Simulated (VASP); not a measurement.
Write the native input for VASP 6.6.1 that does the following.

```yaml
Task: single point
Functional: PBE
Potentials_or_basis: VASP PAW PBE potentials, release 64 (W_sv)
Cutoff: 500 eV
k_mesh: 18 × 18 × 18
Occupations: methfessel-paxton, width 0.2 eV
Spin: no spin polarisation
Dipole_correction: no
Further_INCAR_settings: ALGO = Normal; EDIFF = 1e-06; NBANDS = 13
```

The structure of W lies in POSCAR:

```
W
1.0
   -1.6075388721      1.6075388721      1.6075388721
    1.6075388721     -1.6075388721      1.6075388721
    1.6075388721      1.6075388721     -1.6075388721
W
1
Direct
    0.0000000000      0.0000000000      0.0000000000
```

These files were run (other wordings do the same):

INCAR

```
  ALGO = Normal
  EDIFF = 1E-6
  ENCUT = 500
  GGA = PE
  GGA_COMPAT = False
  ISIF = 2
  ISMEAR = 1
  LASPH = True
  LCHARG = False
  LREAL = False
  LWAVE = False
  NBANDS = 13
  NELM = 120
  PREC = Accurate
  SIGMA = 0.2
```

KPOINTS

```
k-points
0
Gamma
  18 18 18
```

Potentials or basis: VASP PAW PBE potentials, release 64 (W_sv).

Command:

```sh
$ cat potpaw_PBE.64/W_sv/POTCAR > POTCAR
$ mpirun -np 1 vasp_std > vasp.out
```

Results of the run:

* Pressure: -8.1 GPa
* Band gap on the k mesh: zero (bands 7 and 8 overlap by 5.99 eV)

Caveat: the cell stands under tension; spin-orbit coupling is left out, which moves the levels of the heavy elements.

It took 19 s on 1 thread of Intel Xeon 8481C, with other jobs on the host, peak memory 0.15 GiB.
